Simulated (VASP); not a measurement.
# TiTl2Te3: single point with PBE

The system is TiTl2Te3.

```xyz
6
Lattice="4.0987 0.0000 0.0000 -2.0493 3.5496 0.0000 0.0000 0.0000 13.1035" Properties=species:S:1:pos:R:3 pbc="T T T"
Ti    0.0000    0.0000    0.0000
Tl    0.0000    2.3664    8.7122
Tl    2.0493    1.1832    4.3913
Te    0.0000    2.3664    1.5828
Te    2.0493    1.1832   11.5207
Te    0.0000    0.0000    6.5517
```

```json
{
  "Program": "VASP 6.6.1",
  "Task": "single point",
  "Functional": "PBE",
  "Potentials or basis": "VASP PAW PBE potentials, release 64 (Ti_sv, Tl_d, Te)",
  "Cutoff": "520 eV",
  "k mesh": "5 × 5 × 2",
  "Occupations": "gaussian, width 0.2 eV",
  "Spin": "no spin polarisation"
}
```

```
Pressure               : 0.0 GPa
Largest force          : 0.024 eV/Å
Band gap on the k mesh : zero (bands 28 and 29 overlap by 0.30 eV)
```

Forces on the atoms (eV/Å):
```
Ti   0.000  0.000  0.000
Tl   0.000  0.000 -0.024
Tl   0.000  0.000  0.024
Te   0.000  0.000  0.013
Te   0.000  0.000 -0.013
Te   0.000  0.000  0.000
```

Stress tensor (GPa, compression positive):
```
-0.04  0.00  0.00
 0.00 -0.04  0.00
 0.00  0.00  0.18
```

Levels at points of the mesh, in eV from the Fermi level:
```csv
k point,band 25,band 26,band 27,band 28,band 29,band 30,band 31,band 32
"(0.00, 0.00, 0.00)",-0.09,0.08,0.08,0.27,0.27,0.57,0.99,2.52
"(0.00, 0.00, 0.50)",-0.09,-0.09,0.08,0.08,0.26,0.26,0.83,2.53
```

Wall time 3 min on 1 thread of Oxide Virtual Turin-like Processor, on a shared host, peak memory 0.27 GiB.

Caveat: spin-orbit coupling is left out, which moves the levels of the heavy elements.
